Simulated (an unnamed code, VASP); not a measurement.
One calculation of SiSeS, two programs

```
Si S Se
1.0
     3.37494    0.00000    0.00000
    -1.68747    2.92278    0.00000
     0.00000    0.00000   23.02085
Si S Se
2 2 2
Direct
  0.00000 0.00000 0.25876
  0.88889 0.11111 0.51145
  0.33333 0.66667 0.31538
  0.22222 0.77778 0.45482
  0.66667 0.33333 0.19547
  0.55556 0.44444 0.57473
```

Alike in both runs: task single point; functional PBE; dispersion D3(BJ); k mesh 9 × 9 × 1; occupations gaussian, width 0.05 eV; no spin polarisation.

|  | VASP | unnamed code |
| --- | --- | --- |
| version | VASP 6.6.1 | unnamed code |
| potentials or method | VASP PAW PBE potentials, release 64 (Si, S, Se), cutoff 400 eV | scalar-relativistic, plane waves, PAW |
| valence electrons in the cell | 32 | 52 |

VASP gave:

```
gap on the k mesh at the Fermi level (eV) : 0.57
least direct gap on the mesh (eV)         : 1.33
rms of the force components (eV/Å)        : 0.087
```

Estimate the unnamed code's values.

gap on the k mesh at the Fermi level (eV): 0.58; least direct gap on the mesh (eV): 1.33; rms of the force components (eV/Å): 0.083.

VASP's potentials hold 32 valence electrons a cell and the unnamed code's 52, so a difference there can come from the potentials and not from the codes.

How long it took:

- unnamed code: 45 s of wall time on 1 thread of an Intel Xeon at 2.5 GHz (Skylake/Cascade Lake), started by `dft run input.yaml --threads 1 --pin off --max-ram 3072MiB --backend cpu --events-out ev --progress --plain --runs-dir out`.

Each time is that of a single run on a host shared with other jobs, which can slow it. A run may also have computed things that aren't shown. The unnamed code was a development build. These times show the scale of the cost.
